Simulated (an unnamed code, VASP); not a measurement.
## One calculation of Zn2InO, two programs

File INCAR:

```
PREC = Accurate
ENCUT = 520
EDIFF = 1E-7
ISMEAR = 0
SIGMA = 0.1
LREAL = F
LASPH = T
NELM = 150
ALGO = Normal
ISIF = 2
LWAVE = F
LCHARG = F
ISPIN = 2
MAGMOM = 0 0 0 1
LORBIT = 11
GGA = PE
NBANDS = 34
```

KPOINTS

```
Automatic mesh
0
Gamma
  6 6 4
```

The input POSCAR:

```
Zn2InO
1.0
    3.1676189578      0.0000000000      0.0000000000
   -1.5838094789      2.7432384870      0.0000000000
    0.0000000000      0.0000000000      7.1504592388
Zn In O
2 1 1
Direct
    0.0000000000      0.0000000000      0.1821137018
    0.0000000000      0.0000000000      0.8178862982
    0.6666666667      0.3333333333      0.5000000000
    0.3333333333      0.6666666667      0.0000000000
```

Input for the unnamed code:

```yaml
crystal:
  lattice:
    - [3.1676189578, 0.0, 0.0]
    - [-1.5838094789, 2.743238487, 0.0]
    - [0.0, 0.0, 7.1504592388]
  atoms:
    - { symbol: Zn, position: [0.0, 0.0, 0.1821137018] }
    - { symbol: Zn, position: [0.0, 0.0, 0.8178862982] }
    - { symbol: In, position: [0.6666666667, 0.3333333333, 0.5] }
    - { symbol: O, position: [0.3333333333, 0.6666666667, 0.0], spin: 1.0 }
basis:
  ecutwfc: 420
kpoints:
  mp_grid: { grid: [6, 6, 4] }
hamiltonian:
  xc: pbe
scf:
  occupations: { method: gaussian, width: 0.1 }
  lower_state_search: "off"
output:
  forces: true
  stress: true
  eigenvalues: true
  populations: true
magnetization:
  spin_polarized: true
```

Change from the starting cell: species swapped into the BiPt2Pb type (P-6m2, No. 187).

Alike in both runs: task single point; functional PBE; k mesh 6 × 6 × 4; occupations gaussian, width 0.1 eV; collinear spin.

```csv
,VASP,unnamed code
version,VASP 6.6.1,unnamed code
potentials or method,"VASP PAW PBE potentials, release 64 (Zn, In_d, O)","scalar-relativistic, plane waves, PAW"
plane-wave cutoff (eV),520,420
valence electrons in the cell,43,43
```

```csv
,VASP,unnamed code,unnamed code less VASP
gap on the k mesh at the Fermi level (eV),none,none,-
pressure (GPa),0.3,0.1,-0.22
"traceless stress, the component that is largest in VASP (GPa)",0.12,0.07,-0.047
rms of the force components (eV/Å),0.013,0.002,-0.0110
net moment per atom (μB),0.00,0.00,0.000
```

Atom by atom the forces differ by 0.015 eV/Å (rms over components). A gap of «none» marks a metal or a gap that the smearing closes. The functional is the same, so the differences come from potentials, cutoffs and numerics. The unnamed code's warnings: seeded moment not kept.

The k mesh is coarse, so the values compare programs but aren't converged.

Cost of the runs:

|  | unnamed code | VASP |
| --- | --- | --- |
| wall time | 5.4 s | not given |
| run on | 1 thread | 1 core |
| processor | Intel Xeon 6975P-C (Granite Rapids) | Intel Xeon 6975P-C (Granite Rapids) |
| launch command | `dft run input.yaml --threads 1 --pin off --max-ram 2560MiB --backend cpu --events-out ev --progress --plain --runs-dir out` | `mpirun -np 1 vasp_std > vasp.out` |

Each time is that of a single run on a shared host, so it is rough. A time includes anything else that the run computed. The unnamed code was a development build. These times show the scale of the cost.
